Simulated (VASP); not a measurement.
# Cd2As (I4/mmm) in VASP: single point with PBE

Aim: the single point of Cd2As with PBE.

Everything below comes from runs of VASP 6.6.1. Logs are shortened: lines on timing, memory, paths and dates and some standing lists are left out, and cuts for length are marked.

**1. The cell of the first run**

It takes space group I4/mmm (No. 139, tetragonal). The conventional cell has a = 3.777 Å, b = 3.777 Å, c = 9.265 Å, α = 90.00°, β = 90.00°, γ = 90.00°. Within 4.0 Å of Cd (site symmetry 4mm) lie 9 Cd at 3.06 to 3.78 Å and 5 As at 3.08 to 3.10 Å. As (site symmetry 4/mmm) has 10 Cd at 3.08 to 3.10 Å and 4 As at 3.78 Å within 4.1 Å.

**2. Single point, PBE**

Input file INCAR:

```
SYSTEM = Cd2As
PREC = Accurate
ENCUT = 500
EDIFF = 1E-6
ISMEAR = 0
SIGMA = 0.1
LREAL = .FALSE.
LASPH = .TRUE.
NELM = 120
ALGO = Normal
ISIF = 2
LWAVE = .FALSE.
LCHARG = .TRUE.
GGA = PE
LELF = .TRUE.
LVHAR = .TRUE.
NBANDS = 22
GGA_COMPAT = .FALSE.
```

Input file KPOINTS:

```
regular mesh
0
G
  6 6 6
  0 0 0
```

Input file POSCAR:

```
Cd2As
1.0
   -1.8884720687      1.8884720687      4.6326580436
    1.8884720687     -1.8884720687      4.6326580436
    1.8884720687      1.8884720687     -4.6326580436
Cd As
2 1
Direct
    0.6650000000      0.6650000000      0.0000000000
    0.3350000000      0.3350000000      0.0000000000
    0.0000000000      0.0000000000      0.0000000000
```

Potentials or basis: VASP PAW PBE potentials, release 64 (Cd, As).

On the command line:

```sh
cat potpaw_PBE.64/Cd/POTCAR potpaw_PBE.64/As/POTCAR > POTCAR
mpirun -np 1 vasp_std > vasp.out
```

OUTCAR:

```text
SYSTEM = Cd2As
   PREC = Accurate
   ENCUT = 500
   EDIFF = 1E-6
   ISMEAR = 0
   LREAL = .FALSE.
   LASPH = .TRUE.
   NELM = 120
   ISIF = 2
   GGA = PE

 ion  position               nearest neighbor table
   1  0.665  0.665  0.000-   2 3.06   3 3.08   3 3.08   3 3.08   3 3.08   2 3.10   2 3.10   2 3.10
                             2 3.10   3 3.10
   2  0.335  0.335  0.000-   1 3.06   3 3.08   3 3.08   3 3.08   3 3.08   1 3.10   1 3.10   1 3.10
                             1 3.10   3 3.10
   3  0.000  0.000  0.000-   1 3.08   1 3.08   1 3.08   2 3.08   1 3.08   2 3.08   2 3.08   2 3.08
                             1 3.10   2 3.10

  LATTYP: Found a body centered tetragonal cell.
 ALAT       =     3.7769441374
 C/A-ratio  =     2.4531250000

  Lattice vectors:

 A1 = (  -1.8884720687,   1.8884720687,   4.6326580436)
 A2 = (   1.8884720687,  -1.8884720687,   4.6326580436)
 A3 = (   1.8884720687,   1.8884720687,  -4.6326580436)

Analysis of symmetry for initial positions (statically):
=====================================================================
 Subroutine PRICEL returns:
 Original cell was already a primitive cell.

 Routine SETGRP: Setting up the symmetry group for a
 body centered tetragonal supercell.

 Subroutine GETGRP returns: Found 16 space group operations
 (whereof 16 operations were pure point group operations)
 out of a pool of 16 trial point group operations.

The static configuration has the point symmetry D_4h.

Analysis of symmetry for dynamics (positions and initial velocities):
=====================================================================
 Subroutine PRICEL returns:
 Original cell was already a primitive cell.

 Routine SETGRP: Setting up the symmetry group for a
 body centered tetragonal supercell.

 Subroutine GETGRP returns: Found 16 space group operations
 (whereof 16 operations were pure point group operations)
 out of a pool of 16 trial point group operations.

The dynamic configuration has the point symmetry D_4h.

 Subroutine INISYM returns: Found 16 space group operations
 (whereof 16 operations are pure point group operations),
 and found     1 'primitive' translations

----------------------------------------------------------------------------------------

                                     Primitive cell

  volume of cell :      66.0863

  direct lattice vectors                    reciprocal lattice vectors
    -1.888472069  1.888472069  4.632658044     0.000000000  0.264764308  0.107929399
     1.888472069 -1.888472069  4.632658044     0.264764308  0.000000000  0.107929399
     1.888472069  1.888472069 -4.632658044     0.264764308  0.264764308  0.000000000

  length of vectors
     5.347352060  5.347352060  5.347352060     0.285917635  0.285917635  0.374433275

  position of ions in fractional coordinates (direct lattice)
     0.665000000  0.665000000  0.000000000
     0.335000000  0.335000000  0.000000000
     0.000000000  0.000000000  0.000000000

  ion indices of the primitive-cell ions
   primitive index   ion index
                 1           1
                 2           2
                 3           3

----------------------------------------------------------------------------------------

 KPOINTS: regular mesh

Automatic generation of k-mesh.
 Grid dimensions read from file:
 generate k-points for:    6    6    6

 Generating k-lattice:

  Cartesian coordinates                     Fractional coordinates (reciprocal lattice)
     0.000000000  0.044127385  0.017988233     0.166666667  0.000000000  0.000000000
     0.044127385  0.000000000  0.017988233     0.000000000  0.166666667  0.000000000
     0.044127385  0.044127385  0.000000000     0.000000000  0.000000000  0.166666667

  Length of vectors
     0.047652939  0.047652939  0.062405546

  Shift w.r.t. Gamma in fractional coordinates (k-lattice)
     0.000000000  0.000000000  0.000000000

 Subroutine IBZKPT returns following result:
 ===========================================

 Found     30 irreducible k-points:

 Following reciprocal coordinates:
            Coordinates               Weight
  0.000000  0.000000  0.000000      1.000000
  0.166667  0.000000 -0.000000      8.000000
  0.333333 -0.000000  0.000000      8.000000
  0.500000  0.000000 -0.000000      4.000000
  0.166667  0.166667  0.000000      8.000000
  0.333333  0.166667  0.000000     16.000000
[... 16 lines left out ...]
 -0.333333 -0.333333  0.166667      8.000000
 -0.166667 -0.333333  0.166667      8.000000
 [... further k-points ...]
   k-points           NKPTS =     30   k-points in BZ     NKDIM =     30   number of bands    NBANDS=     22
   number of dos      NEDOS =    301   number of ions     NIONS =      3
   total plane-waves  NPLWV =  64000
   dimension x,y,z NGX =    40 NGY =   40 NGZ =   40
   dimension x,y,z NGXF=    80 NGYF=   80 NGZF=   80
   ions per type =               2   1
   NGX,Y,Z   is equivalent  to a cutoff of  12.44, 12.44, 12.44 a.u.
   NGXF,Y,Z  is equivalent  to a cutoff of  24.87, 24.87, 24.87 a.u.
 SYSTEM =  Cd2As
   PREC   = accura    normal or accurate (medium, high low for compatibility)
   ISTART =      0    job   : 0-new  1-cont  2-samecut
   ICHARG =      2    charge: 1-file 2-atom 10-const
   ISPIN  =      1    spin polarized calculation?
   LNONCOLLINEAR =      F non collinear calculations
   LSORBIT =      F    spin-orbit coupling
   LASPH  =      T    aspherical Exc in radial PAW
   ENCUT  =  500.0 eV  36.75 Ry    6.06 a.u.   9.75  9.75  9.75*2*pi/ulx,y,z
   NELM   =    120;   NELMIN=  2; NELMDL= -5     # of ELM steps
   EDIFF  = 0.1E-05   stopping-criterion for ELM
   LREAL  =      F    real-space projection
   EDIFFG = 0.1E-04   stopping-criterion for IOM
   NSW    =      0    number of steps for IOM
   IBRION =     -1    ionic relax: 0-MD 1-quasi-New 2-CG
   NFREE  =      0    steps in history (QN), initial steepest desc. (CG)
   ISIF   =      2    stress and relaxation
   ISYM   =      2    0-nonsym 1-usesym 2-fastsym
   POTIM  = 0.5000    time-step for ionic-motion
   TEBEG  =    0.0;   TEEND  =   0.0 temperature during run
   PSTRESS=    0.0 pullay stress
   NELECT =      29.0000    total number of electrons
   NUPDOWN=      -1.0000    fix difference up-down
   EMIN   =  10.00;   EMAX   =-10.00  energy-range for DOS
   EFERMI =   0.00;   METHOD = LEGACY
   ISMEAR =     0;   SIGMA  =   0.10  broadening in eV -4-tet -1-fermi 0-gaus
   EFERMI_NEDOS =   21; number of points for ismear=-14 and -15
   IALGO  =     38    algorithm
   IMIX   =      4    mixing-type and parameters
     AMIX     =   0.40;   BMIX     =  1.00
     AMIX_MAG =   1.60;   BMIX_MAG =  1.00
  volume/ion in A,a.u.               =      22.03       148.66
  Fermi-wavevector in a.u.,A,eV,Ry     =   1.244048  2.350909 21.057121  1.547655
  Thomas-Fermi vector in A             =   2.378332
   LORBIT       =      0    0 simple, 1 ext, 2 COOP (PROOUT), +10 PAW based schemes
   GGA     = PE    functional components
   LHFCALC =     F    Hartree Fock is set to
   AEXX    =    0.0000 exact exchange contribution
   IVDW    =     0    specifies the selected vdW correction
   LEPSILON=     F    determine dielectric tensor
   LRPA    =     F    only Hartree local field effects (RPA)
 non-spin polarized calculation
 Gauss-broadening in eV      SIGMA  =   0.10
  energy-cutoff  :      500.00
  volume of cell :       66.09
 maximum number of plane-waves:      1702
   NGX = 19   NGY = 19   NGZ = 19

 number of electron      29.0000001 magnetization

 Free energy of the ion-electron system (eV)
  ---------------------------------------------------
  ext. energy  EPLUGINS =         0.00000000
  ---------------------------------------------------
  free energy    TOTEN  =        -5.70198340 eV

  energy without entropy =       -5.69621944  energy(sigma->0) =       -5.69910142

 E-fermi :   3.3090     XC(G=0): -10.6385

 val. band max:        3.2787282155   @ k =  -0.1667   0.1667   0.1667
 cond. band min:       3.3202626745   @ k =  -0.1667   0.5000   0.1667
 fundamental gap:      0.0415344590
 Fermi energy:         3.3089823673

 k-point     1 :       0.0000    0.0000    0.0000
  band No.  band energies     occupation
      1      -8.4723      2.00000
      2      -5.7130      2.00000
      3      -5.5840      2.00000
      4      -5.5334      2.00000
      5      -5.4205      2.00000
      6      -5.3278      2.00000
[... 14 lines left out ...]
     21      11.5129      0.00000
     22      14.5507      0.00000

 k-point     2 :       0.1667    0.0000   -0.0000
  band No.  band energies     occupation
      1      -8.2637      2.00000
      2      -5.6929      2.00000
      3      -5.6261      2.00000
      4      -5.5899      2.00000
      5      -5.4779      2.00000
      6      -5.4010      2.00000
[... 14 lines left out ...]
     21      12.4742      0.00000
     22      13.0265      0.00000

 k-point     3 :       0.3333   -0.0000    0.0000
  band No.  band energies     occupation
      1      -7.8063      2.00000
      2      -5.7040      2.00000
      3      -5.6992      2.00000
      4      -5.5646      2.00000
      5      -5.5344      2.00000
      6      -5.4953      2.00000
[... 14 lines left out ...]
     21      10.8114      0.00000
     22      12.1498      0.00000
[... 476 lines left out ...]
 k-point    23 :      -0.3333   -0.3333    0.1667
  band No.  band energies     occupation
      1      -7.8994      2.00000
      2      -5.7156      2.00000
      3      -5.6716      2.00000
      4      -5.5675      2.00000
      5      -5.5241      2.00000
      6      -5.4933      2.00000
[... 14 lines left out ...]
     21      11.1118      0.00000
     22      12.5882      0.00000

 k-point    24 :      -0.1667   -0.3333    0.1667
  band No.  band energies     occupation
      1      -8.1159      2.00000
      2      -5.7487      2.00000
      3      -5.6804      2.00000
      4      -5.5976      2.00000
      5      -5.4824      2.00000
      6      -5.4757      2.00000
[... 14 lines left out ...]
     21      12.2791      0.00000
     22      12.7632      0.00000

 [... further k-points ...]

------------------------ aborting loop because EDIFF is reached ----------------------------------------

  FORCE on cell =-STRESS in cart. coord.  units (eV):
  Direction    XX          YY          ZZ          XY          YZ          ZX
  --------------------------------------------------------------------------------------
  -------------------------------------------------------------------------------------
  Total        0.8252804      0.8252804     -0.7742278      0.0000000      0.0000000     -0.0000000
  in kB       20.0078641     20.0078641    -18.7701604      0.0000000      0.0000000     -0.0000000
  external PRESSURE =       7.0818560 kB  Pullay stress =       0.0000000 kB

 VOLUME and BASIS-vectors are now :
 -----------------------------------------------------------------------------
  energy-cutoff  :      500.00
  volume of cell :       66.09
      direct lattice vectors                 reciprocal lattice vectors
    -1.888472069  1.888472069  4.632658044     0.000000000  0.264764308  0.107929399
     1.888472069 -1.888472069  4.632658044     0.264764308  0.000000000  0.107929399
     1.888472069  1.888472069 -4.632658044     0.264764308  0.264764308  0.000000000

 POSITION                                       TOTAL-FORCE (eV/Angst)
 -----------------------------------------------------------------------------------
      0.00000      0.00000      6.16144        -0.000000     -0.000000     -0.247183
      0.00000      0.00000      3.10388        -0.000000     -0.000000      0.247183
      0.00000      0.00000      0.00000         0.000000      0.000000     -0.000000
 -----------------------------------------------------------------------------------
    total drift:                               -0.000000     -0.000000      0.000000

  FREE ENERGIE OF THE ION-ELECTRON SYSTEM (eV)
  ---------------------------------------------------
  free  energy   TOTEN  =        -5.7019833965 eV

  energy  without entropy=       -5.6962194372  energy(sigma->0) =       -5.69910142
```

Run time: 77 s. Hardware: 1 thread of Intel Xeon 8481C, shared host; peak memory 0.24 GiB.

Results:

```
Free energy            : -5.7020 eV
Pressure               : 0.7 GPa
Largest force          : 0.247 eV/Å
Band gap on the k mesh : zero (an odd number of electrons rules out a gap without spin polarisation)
```

Forces on the atoms (eV/Å):
```
Cd   0.000  0.000 -0.247
Cd   0.000  0.000  0.247
As   0.000  0.000  0.000
```

Stress tensor (GPa, compression positive):
```
 2.00  0.00  0.00
 0.00  2.00  0.00
 0.00  0.00 -1.88
```

Levels at points of the mesh, in eV from the Fermi level:
```csv
k point,band 12,band 13,band 14,band 15,band 16,band 17
"(0.00, 0.00, 0.00)",-3.93,-2.27,0.10,0.10,1.67,4.13
"(0.50, 0.00, 0.00)",-5.66,-3.30,-2.12,0.75,3.04,4.03
"(0.50, 0.50, 0.00)",-3.96,-2.42,-2.08,-1.81,-0.26,2.23
"(0.50, 0.50, 0.50)",-6.84,-0.78,-0.78,-0.07,2.80,5.44
```

The gap in the log of VASP goes by the Fermi energy; the results here count the filled bands.